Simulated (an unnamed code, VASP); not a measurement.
## TePb: VASP beside the unnamed code

Contents of INCAR:

```
SYSTEM = TePb
  PREC = Accurate
  ENCUT = 520
  EDIFF = 1E-6
  ISMEAR = 0
  SIGMA = 0.01
  LREAL = .False.
  LASPH = .True.
  NELM = 80
  ALGO = Normal
  ISIF = 2
  LWAVE = .False.
  LCHARG = .True.
  GGA = PE
  LELF = .True.
  LVHAR = .True.
  NBANDS = 28
```

KPOINTS

```
regular mesh
0
Gamma
  6 6 4
  0 0 0
```

Contents of POSCAR:

```
TePb
1.0
    5.5300314096      0.0000000000      0.0000000000
   -2.7650157048      4.7891476844      0.0000000000
    0.0000000000      0.0000000000      6.6205249585
Pb Te
2 2
Direct
    0.3333333333      0.6666666667     -0.0620514360
    0.6666666667      0.3333333333      0.4379485640
    0.3333333333      0.6666666667      0.4370514360
    0.6666666667      0.3333333333      0.9370514360
```

Input for the unnamed code:

```yaml
crystal:
  lattice:
    - [5.5300314096, 0.0, 0.0]
    - [-2.7650157048, 4.7891476844, 0.0]
    - [0.0, 0.0, 6.6205249585]
  atoms:
    - { symbol: Pb, position: [0.3333333333, 0.6666666667, -0.062051436] }
    - { symbol: Pb, position: [0.6666666667, 0.3333333333, 0.437948564] }
    - { symbol: Te, position: [0.3333333333, 0.6666666667, 0.437051436] }
    - { symbol: Te, position: [0.6666666667, 0.3333333333, 0.937051436] }
kpoints:
  mp_grid: { grid: [6, 6, 4] }
hamiltonian:
  xc: pbe
scf:
  occupations: { method: fixed }
  n_extra_bands: 5
output:
  forces: true
  stress: true
  eigenvalues: true
```

Alike in both runs: task single point; functional PBE; k mesh 6 × 6 × 4; no spin polarisation.

```csv
,VASP,unnamed code
version,VASP 6.6.1,unnamed code
potentials or method,"VASP PAW PBE potentials, release 64 (Pb_d, Te)","plane waves, PAW"
plane-wave cutoff (eV),520,420
occupations,"gaussian, width 0.01 eV",fixed
valence electrons in the cell,40,60
```

```tsv
	VASP	unnamed code	unnamed code less VASP
gap on the k mesh at the Fermi level (eV)	1.14	1.14	-0.001
pressure (GPa)	0.0	0.0	+0.04
```

VASP's potentials hold 40 valence electrons a cell and the unnamed code's 60, so a difference there can come from the potentials and not from the codes.

Neither program's run includes spin-orbit coupling.

How long it took:

- unnamed code: 5.1 s of wall time on 2 threads of an Arm Neoverse V1, started by `dft run input.yaml --threads 2 --pin off --max-ram 2764MiB --backend cpu --events-out ev --progress --plain --runs-dir out`.

Each time is that of a single run on a host shared with other jobs, which can slow it. A time includes anything else that the run computed. The unnamed code was a development build. These times show the scale of the cost.
